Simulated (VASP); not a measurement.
A run of VASP 6.6.1:

File INCAR:

```
SYSTEM = AlN
  ALGO = Normal
  DIPOL = 0.5 0.5 0.500
  EDIFF = 1E-6
  ENCUT = 520
  GGA = PE
  GGA_COMPAT = .False.
  IDIPOL = 3
  ISIF = 2
  ISMEAR = 0
  LASPH = .True.
  LCHARG = .False.
  LDIPOL = .True.
  LREAL = .False.
  LWAVE = .False.
  NBANDS = 11
  NELM = 120
  NELMDL = -8
  PREC = Accurate
  SIGMA = 0.02
```

KPOINTS

```
k-points
0
Gamma
  9 9 1
  0 0 0
```

File POSCAR:

```
AlN
1.0
    3.1320000000      0.0000000000      0.0000000000
   -1.5660000000      2.7123915646      0.0000000000
    0.0000000000      0.0000000000     28.0000000000
Al N
1 1
Direct
    0.3333333333      0.6666666667      0.5051071429
    0.6666666667      0.3333333333      0.4948928571
```

Potentials or basis: VASP PAW PBE potentials, release 64 (Al, N).

Launch:

```bash
$ cat potpaw_PBE.64/Al/POTCAR potpaw_PBE.64/N/POTCAR > POTCAR
$ mpirun -np 1 vasp_std > vasp.out
```

Hardware: 1 thread of Intel(R) Xeon(R) Platinum 8375C CPU @ 2.90GHz (Ice Lake) (shared host).

How long does it take, and how much memory?

Wall time 59 s on 1 thread of Intel(R) Xeon(R) Platinum 8375C CPU @ 2.90GHz (Ice Lake), with other jobs on the host, peak memory 0.33 GiB. Counts: scf iterations 26, k points 12.
